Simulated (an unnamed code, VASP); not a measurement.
**Two plane-wave programs on InAs**

```xyz
2
Lattice="0.0507 3.0792 3.0792 3.0792 0.0507 3.0792 3.0792 3.0792 0.0507" Properties=species:S:1:pos:R:3 pbc="T T T"
In    0.0082    0.0082    0.0082
As    1.5441    1.5441    1.5441
```

Change from the starting cell: strained cell.

Alike in both runs: functional PBEsol; k mesh 12 × 12 × 12; occupations gaussian, width 0.1 eV; no spin polarisation.

The unnamed code relaxed the structure, and its values are those at the end. VASP's run is a single point on that final structure, the one shown.

```csv
,VASP,unnamed code
version,VASP 6.6.1,unnamed code
potentials or method,"VASP PAW PBE potentials, release 64 (In_d, As), cutoff 500 eV","scalar-relativistic, plane waves, PAW"
valence electrons in the cell,18,28
```

|  | VASP | unnamed code | unnamed code less VASP |
| --- | --- | --- | --- |
| gap on the k mesh at the Fermi level (eV) | none | none | - |
| pressure (GPa) | -0.5 | -0.5 | -0.08 |

VASP's potentials were made for PBE, not for PBEsol. A gap of «none» marks a metal or a gap that the smearing closes. VASP's potentials hold 18 valence electrons a cell and the unnamed code's 28, so a difference there can come from the potentials and not from the codes. The unnamed code's warnings: stress scf threshold loose.

Cost of the runs:

- unnamed code: 7.8 s of wall time on 4 threads of an Intel Xeon 6975P-C (Granite Rapids), started by `dft run input.yaml --threads 4 --pin off --max-ram 10240MiB --backend cpu --events-out ev --progress --plain --runs-dir out`.

Each run was timed once on a host shared with other jobs, which can slow it. The unnamed code's time covers its whole relaxation, of 4 steps. The unnamed code was a development build.
